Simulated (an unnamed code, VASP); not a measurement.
Sb2H in VASP and in the unnamed code

```
Sb H
1.0
     2.01469    1.16318    4.54643
    -2.01469    1.16318    4.54643
     0.00000   -2.32636    4.54643
Sb H
2 1
Direct
  0.23082 0.23082 0.23082
  0.76918 0.76918 0.76918
  0.00000 0.00000 0.00000
```

Alike in both runs: functional r2SCAN; k mesh 12 × 12 × 12; occupations gaussian, width 0.1 eV; no spin polarisation.

The unnamed code relaxed the structure, and its values are those at the end. VASP's run is a single point on that final structure, the one shown.

```csv
,VASP,unnamed code
version,VASP 6.6.1,unnamed code
potentials or method,"VASP PAW PBE potentials, release 64 (Sb, H)","scalar-relativistic, plane waves, PAW"
plane-wave cutoff (eV),520,500
valence electrons in the cell,11,31
```

```csv
,VASP,unnamed code,unnamed code less VASP
gap on the k mesh at the Fermi level (eV),none,none,-
pressure (GPa),0.0,0.0,-0.03
rms of the force components (eV/Å),0.025,0.000,-0.0251
```

VASP's potentials were made for PBE, not for r2SCAN. A gap of «none» marks a metal or a gap that the smearing closes. The functional is the same, so the differences come from potentials, cutoffs and numerics. VASP's potentials hold 11 valence electrons a cell and the unnamed code's 31, so a difference there can come from the potentials and not from the codes.

Neither program's run includes spin-orbit coupling.

How long it took:

- unnamed code: 123 s of wall time on 2 threads of an AMD EPYC 7R13 (Zen 3), started by `dft run input.yaml --threads 2 --pin off --max-ram 5120MiB --backend cpu --events-out ev --progress --plain --runs-dir out`.

Each time is that of a single run on a host shared with other jobs, which can slow it. The unnamed code's time covers its whole relaxation, of 11 steps. The unnamed code was a development build. These times show the scale of the cost.
